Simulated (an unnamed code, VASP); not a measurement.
**AlN: VASP beside the unnamed code**

Contents of INCAR:

```
SYSTEM = AlN
ALGO     = Normal         ! electronic algorithm
EDIFF    = 1E-6           ! SCF threshold, eV
ENCUT    = 520            ! plane-wave cutoff, eV
GGA      = PE             ! functional
ISIF     = 2              ! what is computed and relaxed
ISMEAR   = 0              ! smearing method
LASPH    = .True.         ! aspherical terms in the spheres
LCHARG   = .False.        ! write CHGCAR
LREAL    = .False.        ! projectors in reciprocal space
LWAVE    = .False.        ! write WAVECAR
NBANDS   = 36             ! bands
NELM     = 80             ! most SCF steps
PREC     = Accurate       ! precision mode
SIGMA    = 0.05           ! smearing width, eV
```

File KPOINTS:

```
k-points
0
Gamma
  8 8 2
  0 0 0
```

File POSCAR:

```
AlN
1.0
    2.2015871003     -2.2015871003      0.0000000000
    2.2015871003      0.0000000000     -2.2015871003
    9.5403575404      8.4393438316      8.4393438316
Al N
6 6
Direct
    0.9340201400     -0.0659798600      0.3958000000
    0.2951368067      0.2951368067      0.2291333333
    0.5729034733      0.5729034733      0.5624666667
    0.8506701400      0.8506701400      0.8958000000
    0.2117868067      0.2117868067      0.7291333333
    0.6562534733      0.6562534733      0.0624666667
    0.5937409733      0.5937409733      0.4374666667
    0.9548576400     -0.0451423600      0.2708000000
    0.2326243067      0.2326243067      0.6041333333
    0.5103909733      0.5103909733      0.9374666667
   -0.1284923600     -0.1284923600      0.7708000000
    0.3159743067      0.3159743067      0.1041333333
```

Input for the unnamed code:

```yaml
crystal:
  lattice:
    - [2.2015871003, -2.2015871003, 0.0]
    - [2.2015871003, 0.0, -2.2015871003]
    - [9.5403575404, 8.4393438316, 8.4393438316]
  atoms:
    - { symbol: Al, position: [0.93402014, -0.06597986, 0.3958] }
    - { symbol: Al, position: [0.2951368067, 0.2951368067, 0.2291333333] }
    - { symbol: Al, position: [0.5729034733, 0.5729034733, 0.5624666667] }
    - { symbol: Al, position: [0.85067014, 0.85067014, 0.8958] }
    - { symbol: Al, position: [0.2117868067, 0.2117868067, 0.7291333333] }
    - { symbol: Al, position: [0.6562534733, 0.6562534733, 0.0624666667] }
    - { symbol: "N", position: [0.5937409733, 0.5937409733, 0.4374666667] }
    - { symbol: "N", position: [0.95485764, -0.04514236, 0.2708] }
    - { symbol: "N", position: [0.2326243067, 0.2326243067, 0.6041333333] }
    - { symbol: "N", position: [0.5103909733, 0.5103909733, 0.9374666667] }
    - { symbol: "N", position: [-0.12849236, -0.12849236, 0.7708] }
    - { symbol: "N", position: [0.3159743067, 0.3159743067, 0.1041333333] }
basis:
  ecutwfc: 420
kpoints:
  mp_grid: { grid: [8, 8, 2] }
hamiltonian:
  xc: pbe
scf:
  occupations: { method: gaussian, width: 0.05 }
output:
  forces: true
  stress: true
  eigenvalues: true
```

Alike in both runs: task single point; functional PBE; k mesh 8 × 8 × 2; occupations gaussian, width 0.05 eV; no spin polarisation.

```csv
,VASP,unnamed code
version,VASP 6.6.1,unnamed code
potentials or method,"VASP PAW PBE potentials, release 64 (Al, N)","scalar-relativistic, plane waves, PAW"
plane-wave cutoff (eV),520,420
valence electrons in the cell,48,48
```

VASP gave:

```
gap on the k mesh at the Fermi level (eV)                     : 2.81
least direct gap on the mesh (eV)                             : 3.07
pressure (GPa)                                                : -0.6
traceless stress, the component that is largest in VASP (GPa) : -5.57
rms of the force components (eV/Å)                            : 0.398
```

Estimate the unnamed code's values.

gap on the k mesh at the Fermi level (eV): 2.82; least direct gap on the mesh (eV): 3.07; pressure (GPa): -0.4; traceless stress, the component that is largest in VASP (GPa): -5.56; rms of the force components (eV/Å): 0.398.

Atom by atom the forces differ by 0.002 eV/Å (rms over components). With one functional, cell and mesh, what is left measures potentials, basis and numerics.

How long it took:

- unnamed code: 6.4 s of wall time on 2 threads of an Arm Neoverse V2, started by `dft run input.yaml --threads 2 --pin off --max-ram 5120MiB --backend cpu --events-out ev --progress --plain --runs-dir out`.

Each time is that of a single run on a host shared with other jobs, which can slow it. A time includes anything else that the run computed. The unnamed code was a development build.
